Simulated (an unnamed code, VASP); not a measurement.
One calculation of SnO, two programs

The input INCAR:

```
SYSTEM = SnO
  ALGO = Fast
  EDIFF = 1E-6
  ENCUT = 520
  GGA = PS
  ISIF = 2
  ISMEAR = 0
  LASPH = .True.
  LCHARG = .True.
  LELF = .True.
  LREAL = .False.
  LVHAR = .True.
  LWAVE = .False.
  NBANDS = 28
  NELM = 80
  PREC = Accurate
  SIGMA = 0.15
```

KPOINTS

```
k-points
0
Gamma
  12 12 10
  0 0 0
```

Contents of POSCAR:

```
SnO
1.0
    3.8020000000      0.0000000000      0.0000000000
    0.0000000000      3.8020000000      0.0000000000
    0.0000000000      0.0000000000      4.8360000000
Sn O
2 2
Direct
    0.0000000000      0.4662699000      0.2224107423
    0.5000000000     -0.0337301000      0.7454107423
    0.0000000000      0.0000000000      0.0000000000
    0.5000000000      0.5000000000      0.0000000000
```

Input for the unnamed code:

```yaml
crystal:
  lattice:
    - [3.802, 0.0, 0.0]
    - [0.0, 3.802, 0.0]
    - [0.0, 0.0, 4.836]
  atoms:
    - { symbol: Sn, position: [0.0, 0.4662699, 0.2224107423] }
    - { symbol: Sn, position: [0.5, -0.0337301, 0.7454107423] }
    - { symbol: O, position: [0.0, 0.0, 0.0] }
    - { symbol: O, position: [0.5, 0.5, 0.0] }
basis:
  ecutwfc: 420
kpoints:
  mp_grid: { grid: [12, 12, 10] }
hamiltonian:
  xc: pbesol
scf:
  occupations: { method: gaussian, width: 0.15 }
output:
  forces: true
  stress: true
  eigenvalues: true
```

Change from the starting cell: all Sn atoms moved +0.150 Å, as atom 1 towards its neighbour atom 3 (O) at 2.224 Å.

Alike in both runs: task single point; functional PBEsol; k mesh 12 × 12 × 10; occupations gaussian, width 0.15 eV; no spin polarisation.

|  | VASP | unnamed code |
| --- | --- | --- |
| version | VASP 6.6.1 | unnamed code |
| potentials or method | VASP PAW PBE potentials, release 64 (Sn_d, O) | scalar-relativistic, plane waves, PAW |
| plane-wave cutoff (eV) | 520 | 420 |
| valence electrons in the cell | 40 | 40 |

```tsv
	VASP	unnamed code	unnamed code less VASP
gap on the k mesh at the Fermi level (eV)	none	none	-
pressure (GPa)	1.2	0.9	-0.25
traceless stress, the component that is largest in VASP (GPa)	1.31	1.31	-0.001
rms of the force components (eV/Å)	0.497	0.480	-0.0170
```

VASP's potentials were made for PBE, not for PBEsol. Atom by atom the forces differ by 0.036 eV/Å (rms over components). A gap of «none» marks a metal or a gap that the smearing closes.
